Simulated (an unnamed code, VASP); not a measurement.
Two plane-wave programs on CaB6

```
CELL_PARAMETERS angstrom
0.00000 3.97618 3.97618
3.97618 0.00000 3.97618
3.97618 3.97618 0.00000
ATOMIC_POSITIONS crystal
Ca 0.00000 0.00000 0.00000
B 0.65321 0.34679 0.34679
B 0.34679 0.65321 0.65321
B 0.34679 0.65321 0.34679
B 0.65321 0.34679 0.65321
B 0.34679 0.34679 0.65321
B 0.65321 0.65321 0.34679
```

Alike in both runs: functional PBE; k mesh 4 × 4 × 4; occupations gaussian, width 0.2 eV; no spin polarisation.

The unnamed code relaxed the structure, and its values are those at the end. VASP's run is a single point on that final structure, the one shown.

```csv
,VASP,unnamed code
version,VASP 6.6.1,unnamed code
potentials or method,"VASP PAW PBE potentials, release 64 (Ca_sv, B)","scalar-relativistic, plane waves, PAW"
plane-wave cutoff (eV),500,420
valence electrons in the cell,28,28
```

```csv
,VASP,unnamed code,unnamed code less VASP
gap on the k mesh at the Fermi level (eV),none,none,-
pressure (GPa),0.3,0.2,-0.09
rms of the force components (eV/Å),0.009,0.003,-0.0064
```

A gap of «none» marks a metal or a gap that the smearing closes.

Run times:

- unnamed code: 8.9 s of wall time on 1 thread of an Intel Xeon at 2.3 GHz, started by `dft run input.yaml --threads 1 --pin off --max-ram 2560MiB --backend cpu --events-out ev --progress --plain --runs-dir out`.

Each run was timed once on a shared host, so it is rough. The unnamed code's time covers its whole relaxation, of 9 steps. The unnamed code was a development build.
